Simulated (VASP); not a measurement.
Write the native input for VASP 6.6.1 that does the following.

```
Task                   : single point
Functional             : PBE
Potentials or basis    : VASP PAW PBE potentials, release 64 (Cr_pv)
Cutoff                 : 500 eV
k mesh                 : 16 × 16 × 16
Occupations            : gaussian, width 0.05 eV
Spin                   : no spin polarisation
Dipole correction      : no
Further INCAR settings : ALGO = Normal; EDIFF = 1e-06; NBANDS = 12
```

The structure of Cr lies in POSCAR:

```
Cr
1.0
   -1.4399985532      1.4399985532      1.4399985532
    1.4399985532     -1.4399985532      1.4399985532
    1.4399985532      1.4399985532     -1.4399985532
Cr
1
Direct
    0.0000000000      0.0000000000      0.0000000000
```

The input as run:

INCAR

```
PREC     = Accurate       # precision mode
ENCUT    = 500            # plane-wave cutoff, eV
EDIFF    = 1E-6           # SCF threshold, eV
ISMEAR   = 0              # smearing method
SIGMA    = 0.05           # smearing width, eV
LREAL    = F              # projectors in reciprocal space
LASPH    = T              # aspherical terms in the spheres
NELM     = 120            # most SCF steps
ALGO     = Normal         # electronic algorithm
ISIF     = 2              # what is computed and relaxed
LWAVE    = F              # write WAVECAR
LCHARG   = F              # write CHGCAR
GGA      = PE             # functional
NBANDS   = 12             # bands
GGA_COMPAT= F
```

KPOINTS

```
Automatic mesh
0
Gamma
  16 16 16
```

Potentials or basis: VASP PAW PBE potentials, release 64 (Cr_pv).

Command:

```console
$ cat potpaw_PBE.64/Cr_pv/POTCAR > POTCAR
$ mpirun -np 1 vasp_std > vasp.out
```

It gave:

- Pressure: -8.6 GPa
- Band gap on the k mesh: zero (band 6 reaches 12.82 eV, above the bottom of band 7 at 9.63 eV)

Caveat: the run has no spin polarisation.

Wall time 23 s on 1 thread of Intel Xeon 8259CL, on a shared host, peak memory 0.13 GiB.
